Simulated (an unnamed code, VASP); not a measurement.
**One calculation of NiO, two programs**

```xyz
12
Lattice="2.8274 0.0000 0.0000 -1.4137 2.4486 0.0000 0.0000 0.0000 15.3677" Properties=species:S:1:pos:R:3 pbc="T T T"
Ni    0.0000    0.0000    0.0336
Ni    0.0000    1.6324    2.5613
Ni    0.0000    0.0000    5.0889
Ni    1.4137    0.8162    7.6828
Ni    0.0000    0.0000   10.2451
Ni    1.4137    0.8162   12.8074
O     1.4137    0.8162    1.2051
O     1.4137    0.8162    3.9174
O     0.0000    1.6324    6.2038
O     0.0000    1.6324    8.8928
O     0.0000    1.6324   11.5975
O     0.0000    1.6324   14.2864
```

Alike in both runs: functional PBEsol; k mesh 12 × 12 × 3; occupations gaussian, width 0.1 eV; collinear spin.

The unnamed code relaxed the structure, and its values are those at the end. VASP's run is a single point on that final structure, the one shown.

```csv
,VASP,unnamed code
version,VASP 6.6.1,unnamed code
potentials or method,"VASP PAW PBE potentials, release 64 (Ni, O)","scalar-relativistic, plane waves, PAW"
plane-wave cutoff (eV),600,420
valence electrons in the cell,96,144
```

The unnamed code gave:

- gap on the k mesh at the Fermi level (eV): none
- pressure (GPa): 0.0
- rms of the force components (eV/Å): 0.000
- net moment per atom (μB): 0.33
- size of the moment on the site where the two differ most (μB): 0.99

Problem. What did VASP give for the same quantities?

Solution. gap on the k mesh at the Fermi level (eV): none; pressure (GPa): -1.1; rms of the force components (eV/Å): 0.082; net moment per atom (μB): 0.41; size of the moment on the site where the two differ most (μB): 0.79.

VASP's potentials were made for PBE, not for PBEsol. Site moments also hang on the region over which each program counts them. A gap of «none» marks a metal or a gap that the smearing closes. VASP's potentials hold 96 valence electrons a cell and the unnamed code's 144, so a difference there can come from the potentials and not from the codes. The unnamed code's warnings: seeded moment not kept.

Cost of the runs:

|  | unnamed code | VASP |
| --- | --- | --- |
| wall time | 6.2 min | not given |
| run on | 2 threads | 4 cores (one MPI rank each) |
| processor | AMD EPYC 9R45 (Zen 5) | AMD EPYC 7R43 (Zen 3) |
| launch command | `dft run input.yaml --threads 2 --pin off --max-ram 5120MiB --backend cpu --events-out ev --progress --plain --runs-dir out` | `mpirun -np 4 vasp_std > vasp.out` |

Each run was timed once on a host shared with other jobs, which can slow it. The unnamed code's time covers its whole relaxation, of 11 steps. The unnamed code was a development build. These times show the scale of the cost.
